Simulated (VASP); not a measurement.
# SnO (P6_3mc) in VASP: single point with PBE

Aim: the single point of SnO with PBE.

Program: VASP 6.6.1. These are calculated values, not measurements. Logs are shortened: lines on timing, memory, paths and dates and some standing lists are left out, and cuts for length are marked.

### 1 The cell of the first run

It takes space group P6_3mc (No. 186, hexagonal). Conventional cell: a = 3.361 Å, b = 3.361 Å, c = 9.166 Å, α = 90.00°, β = 90.00°, γ = 120.00°. Within 2.9 Å of Sn (site symmetry 3m) lie 3 O at 2.20 Å. O (site symmetry 3m) has 3 Sn at 2.20 Å within 2.9 Å.

### 2 Single point, PBE

Input file INCAR:

```
PREC     = Accurate       # precision mode
ENCUT    = 1340           # plane-wave cutoff, eV
EDIFF    = 1E-6           # SCF threshold, eV
ISMEAR   = 0              # smearing method
SIGMA    = 0.02           # smearing width, eV
LREAL    = F              # projectors in reciprocal space
LASPH    = T              # aspherical terms in the spheres
NELM     = 120            # most SCF steps
ALGO     = Normal         # electronic algorithm
ISIF     = 2              # what is computed and relaxed
LWAVE    = F              # write WAVECAR
LCHARG   = F              # write CHGCAR
GGA      = PE             # functional
NBANDS   = 28             # bands
GGA_COMPAT= F
```

Input file KPOINTS:

```
regular mesh
0
Gamma
  12 12 4
```

Input file POSCAR:

```
SnO
1.0
    3.3606499891      0.0000000000      0.0000000000
   -1.6803249946      2.9104082638      0.0000000000
    0.0000000000      0.0000000000      9.1661771037
Sn O
2 2
Direct
    0.0000000000      0.0000000000     -0.0057391375
    0.3333333333      0.6666666667      0.4942608625
    0.0000000000      0.0000000000      0.3807396376
    0.3333333333      0.6666666667      0.8807396376
```

Potentials or basis: VASP PAW PBE potentials, release 64 (Sn_d, O_h).

Run with:

```sh
> cat potpaw_PBE.64/Sn_d/POTCAR potpaw_PBE.64/O_h/POTCAR > POTCAR
> mpirun -np 1 vasp_std > vasp.out
```

OUTCAR:

```text
PREC = Accurate
   ENCUT = 1340
   EDIFF = 1E-6
   ISMEAR = 0
   LREAL = F
   LASPH = T
   NELM = 120
   ISIF = 2
   GGA = PE

 ion  position               nearest neighbor table
   1  0.000  0.000  0.994-   4 2.20   4 2.20   4 2.20
   2  0.333  0.667  0.494-   3 2.20   3 2.20   3 2.20
   3  0.000  0.000  0.381-   2 2.20   2 2.20   2 2.20
   4  0.333  0.667  0.881-   1 2.20   1 2.20   1 2.20

  LATTYP: Found a hexagonal cell.
 ALAT       =     3.3606499891
 C/A-ratio  =     2.7275012671

  Lattice vectors:

 A1 = (   3.3606499891,   0.0000000000,   0.0000000000)
 A2 = (  -1.6803249946,   2.9104082638,   0.0000000000)
 A3 = (   0.0000000000,   0.0000000000,   9.1661771037)

Analysis of symmetry for initial positions (statically):
=====================================================================
 Subroutine PRICEL returns:
 Original cell was already a primitive cell.

 Routine SETGRP: Setting up the symmetry group for a
 hexagonal supercell.

 Subroutine GETGRP returns: Found 12 space group operations
 (whereof  6 operations were pure point group operations)
 out of a pool of 24 trial point group operations.

The static configuration has the point symmetry C_3v.
 The point group associated with its full space group is C_6v.

Analysis of symmetry for dynamics (positions and initial velocities):
=====================================================================
 Subroutine PRICEL returns:
 Original cell was already a primitive cell.

 Routine SETGRP: Setting up the symmetry group for a
 hexagonal supercell.

 Subroutine GETGRP returns: Found 12 space group operations
 (whereof  6 operations were pure point group operations)
 out of a pool of 24 trial point group operations.

The dynamic configuration has the point symmetry C_3v.
 The point group associated with its full space group is C_6v.

 Subroutine INISYM returns: Found 12 space group operations
 (whereof  6 operations are pure point group operations),
 and found     1 'primitive' translations

----------------------------------------------------------------------------------------

                                     Primitive cell

  volume of cell :      89.6531

  direct lattice vectors                    reciprocal lattice vectors
     3.360649989  0.000000000  0.000000000     0.297561485  0.171797203  0.000000000
    -1.680324995  2.910408264  0.000000000     0.000000000  0.343594406  0.000000000
     0.000000000  0.000000000  9.166177104     0.000000000  0.000000000  0.109096736

  length of vectors
     3.360649989  3.360649989  9.166177104     0.343594406  0.343594406  0.109096736

  position of ions in fractional coordinates (direct lattice)
     0.000000000  0.000000000  0.994260862
     0.333333333  0.666666667  0.494260862
     0.000000000  0.000000000  0.380739638
     0.333333333  0.666666667  0.880739638

  ion indices of the primitive-cell ions
   primitive index   ion index
                 1           1
                 2           2
                 3           3
                 4           4

----------------------------------------------------------------------------------------

 KPOINTS: regular mesh

Automatic generation of k-mesh.
 Grid dimensions read from file:
 generate k-points for:   12   12    4

 Generating k-lattice:

  Cartesian coordinates                     Fractional coordinates (reciprocal lattice)
     0.024796790  0.014316434  0.000000000     0.083333333  0.000000000  0.000000000
     0.000000000  0.028632867  0.000000000     0.000000000  0.083333333  0.000000000
     0.000000000  0.000000000  0.027274184     0.000000000  0.000000000  0.250000000

  Length of vectors
     0.028632867  0.028632867  0.027274184

  Shift w.r.t. Gamma in fractional coordinates (k-lattice)
     0.000000000  0.000000000  0.000000000

 Subroutine IBZKPT returns following result:
 ===========================================

 Found     57 irreducible k-points:

 Following reciprocal coordinates:
            Coordinates               Weight
  0.000000  0.000000  0.000000      1.000000
  0.083333 -0.000000  0.000000      6.000000
  0.166667 -0.000000  0.000000      6.000000
  0.250000  0.000000  0.000000      6.000000
  0.333333  0.000000  0.000000      6.000000
  0.416667 -0.000000  0.000000      6.000000
[... 16 lines left out ...]
  0.250000  0.000000  0.250000     12.000000
  0.333333  0.000000  0.250000     12.000000
 [... further k-points ...]
   k-points           NKPTS =     57   k-points in BZ     NKDIM =     57   number of bands    NBANDS=     28
   number of dos      NEDOS =    301   number of ions     NIONS =      4
   total plane-waves  NPLWV = 179200
   dimension x,y,z NGX =    40 NGY =   40 NGZ =  112
   dimension x,y,z NGXF=    80 NGYF=   80 NGZF=  224
   ions per type =               2   2
   NGX,Y,Z   is equivalent  to a cutoff of  19.79, 19.79, 20.31 a.u.
   NGXF,Y,Z  is equivalent  to a cutoff of  39.57, 39.57, 40.63 a.u.
 SYSTEM =  unknown system
   PREC   = accura    normal or accurate (medium, high low for compatibility)
   ISTART =      0    job   : 0-new  1-cont  2-samecut
   ICHARG =      2    charge: 1-file 2-atom 10-const
   ISPIN  =      1    spin polarized calculation?
   LNONCOLLINEAR =      F non collinear calculations
   LSORBIT =      F    spin-orbit coupling
   LASPH  =      T    aspherical Exc in radial PAW
   ENCUT  = 1340.0 eV  98.49 Ry    9.92 a.u.  10.03 10.03 27.36*2*pi/ulx,y,z
   NELM   =    120;   NELMIN=  2; NELMDL= -5     # of ELM steps
   EDIFF  = 0.1E-05   stopping-criterion for ELM
   LREAL  =      F    real-space projection
   EDIFFG = 0.1E-04   stopping-criterion for IOM
   NSW    =      0    number of steps for IOM
   IBRION =     -1    ionic relax: 0-MD 1-quasi-New 2-CG
   NFREE  =      0    steps in history (QN), initial steepest desc. (CG)
   ISIF   =      2    stress and relaxation
   ISYM   =      2    0-nonsym 1-usesym 2-fastsym
   POTIM  = 0.5000    time-step for ionic-motion
   TEBEG  =    0.0;   TEEND  =   0.0 temperature during run
   PSTRESS=    0.0 pullay stress
   NELECT =      40.0000    total number of electrons
   NUPDOWN=      -1.0000    fix difference up-down
   EMIN   =  10.00;   EMAX   =-10.00  energy-range for DOS
   EFERMI =   0.00;   METHOD = LEGACY
   ISMEAR =     0;   SIGMA  =   0.02  broadening in eV -4-tet -1-fermi 0-gaus
   EFERMI_NEDOS =   21; number of points for ismear=-14 and -15
   IALGO  =     38    algorithm
   IMIX   =      4    mixing-type and parameters
     AMIX     =   0.40;   BMIX     =  1.00
     AMIX_MAG =   1.60;   BMIX_MAG =  1.00
  volume/ion in A,a.u.               =      22.41       151.25
  Fermi-wavevector in a.u.,A,eV,Ry     =   1.250949  2.363951 21.291403  1.564874
  Thomas-Fermi vector in A             =   2.384920
   LORBIT       =      0    0 simple, 1 ext, 2 COOP (PROOUT), +10 PAW based schemes
   GGA     = PE    functional components
   LHFCALC =     F    Hartree Fock is set to
   AEXX    =    0.0000 exact exchange contribution
   IVDW    =     0    specifies the selected vdW correction
   LEPSILON=     F    determine dielectric tensor
   LRPA    =     F    only Hartree local field effects (RPA)
 non-spin polarized calculation
 Gauss-broadening in eV      SIGMA  =   0.02
  energy-cutoff  :     1340.00
  volume of cell :       89.65
 maximum number of plane-waves:     10062
   NGX = 21   NGY = 21   NGZ = 55

 number of electron      40.0000000 magnetization

 Free energy of the ion-electron system (eV)
  ---------------------------------------------------
  ext. energy  EPLUGINS =         0.00000000
  ---------------------------------------------------
  free energy    TOTEN  =       -21.49122037 eV

  energy without entropy =      -21.49122037  energy(sigma->0) =      -21.49122037

 E-fermi :   3.8961     XC(G=0):  -8.8395

 val. band max:        3.7397100767   @ k =   0.3333   0.2500   0.0000
 cond. band min:       5.1639011978   @ k =   0.0000   0.0000   0.0000
 fundamental gap:      1.4241911211
 Fermi energy:         3.8960985508

 k-point     1 :       0.0000    0.0000    0.0000
  band No.  band energies     occupation
      1     -17.0596      2.00000
      2     -17.0596      2.00000
      3     -17.0595      2.00000
      4     -17.0595      2.00000
      5     -17.0523      2.00000
      6     -17.0496      2.00000
[... 20 lines left out ...]
     27      12.0915      0.00000
     28      14.5165      0.00000

 k-point     2 :       0.0833   -0.0000    0.0000
  band No.  band energies     occupation
      1     -17.0958      2.00000
      2     -17.0938      2.00000
      3     -17.0490      2.00000
      4     -17.0490      2.00000
      5     -17.0257      2.00000
      6     -17.0250      2.00000
[... 20 lines left out ...]
     27      12.0089      0.00000
     28      14.6296      0.00000

 k-point     3 :       0.1667   -0.0000    0.0000
  band No.  band energies     occupation
      1     -17.1561      2.00000
      2     -17.1537      2.00000
      3     -17.0202      2.00000
      4     -17.0201      2.00000
      5     -16.9975      2.00000
      6     -16.9965      2.00000
[... 20 lines left out ...]
     27      11.7917      0.00000
     28      14.5128      0.00000

 k-point     4 :       0.2500    0.0000    0.0000
  band No.  band energies     occupation
      1     -17.2315      2.00000
      2     -17.2292      2.00000
      3     -16.9895      2.00000
      4     -16.9880      2.00000
      5     -16.9820      2.00000
      6     -16.9818      2.00000
[... 578 lines left out ...]
     27      11.9333      0.00000
     28      13.9847      0.00000

 k-point    23 :       0.2500    0.0000    0.2500
  band No.  band energies     occupation
      1     -17.2312      2.00000
      2     -17.2296      2.00000
      3     -16.9893      2.00000
      4     -16.9882      2.00000
      5     -16.9820      2.00000
      6     -16.9819      2.00000
[... 20 lines left out ...]
     27      12.0400      0.00000
     28      13.5477      0.00000

 k-point    24 :       0.3333    0.0000    0.2500
  band No.  band energies     occupation
      1     -17.3028      2.00000
      2     -17.3015      2.00000
      3     -17.0043      2.00000
      4     -17.0034      2.00000
      5     -16.9513      2.00000
      6     -16.9509      2.00000
[... 20 lines left out ...]
     27      11.9577      0.00000
     28      12.8383      0.00000

 [... further k-points ...]

------------------------ aborting loop because EDIFF is reached ----------------------------------------

  FORCE on cell =-STRESS in cart. coord.  units (eV):
  Direction    XX          YY          ZZ          XY          YZ          ZX
  --------------------------------------------------------------------------------------
  -------------------------------------------------------------------------------------
  Total        0.0737089      0.0737089      0.0770640     -0.0000000      0.0000000      0.0000000
  in kB        1.3172399      1.3172399      1.3771985     -0.0000000      0.0000000      0.0000000
  external PRESSURE =       1.3372261 kB  Pullay stress =       0.0000000 kB

 VOLUME and BASIS-vectors are now :
 -----------------------------------------------------------------------------
  energy-cutoff  :     1340.00
  volume of cell :       89.65
      direct lattice vectors                 reciprocal lattice vectors
     3.360649989  0.000000000  0.000000000     0.297561485  0.171797203  0.000000000
    -1.680324995  2.910408264  0.000000000     0.000000000  0.343594406  0.000000000
     0.000000000  0.000000000  9.166177104     0.000000000  0.000000000  0.109096736

 POSITION                                       TOTAL-FORCE (eV/Angst)
 -----------------------------------------------------------------------------------
      0.00000      0.00000      9.11357         0.000000     -0.000000      0.055906
     -0.00000      1.94027      4.53048         0.000000      0.000000      0.055906
      0.00000      0.00000      3.48993        -0.000000     -0.000000     -0.055906
     -0.00000      1.94027      8.07302        -0.000000     -0.000000     -0.055906
 -----------------------------------------------------------------------------------
    total drift:                                0.000000     -0.000000     -0.000459

  FREE ENERGIE OF THE ION-ELECTRON SYSTEM (eV)
  ---------------------------------------------------
  free  energy   TOTEN  =       -21.4912203705 eV

  energy  without entropy=      -21.4912203705  energy(sigma->0) =      -21.49122037
```

Run time: 7.9 min. Hardware: 1 thread of Intel Xeon Platinum 8488C (Sapphire Rapids), shared host; peak memory 0.73 GiB.

Results:

```yaml
Free_energy: -21.4912 eV
Pressure: 0.1 GPa
Largest_force: 0.056 eV/Å
Band_gap_on_the_k_mesh: 1.42 eV (least direct gap 1.68 eV)
```

Forces on the atoms (eV/Å):
```
Sn   0.000  0.000  0.056
Sn   0.000  0.000  0.056
O    0.000  0.000 -0.056
O    0.000  0.000 -0.056
```

Caveat: spin-orbit coupling is left out, which moves the levels of the heavy elements.
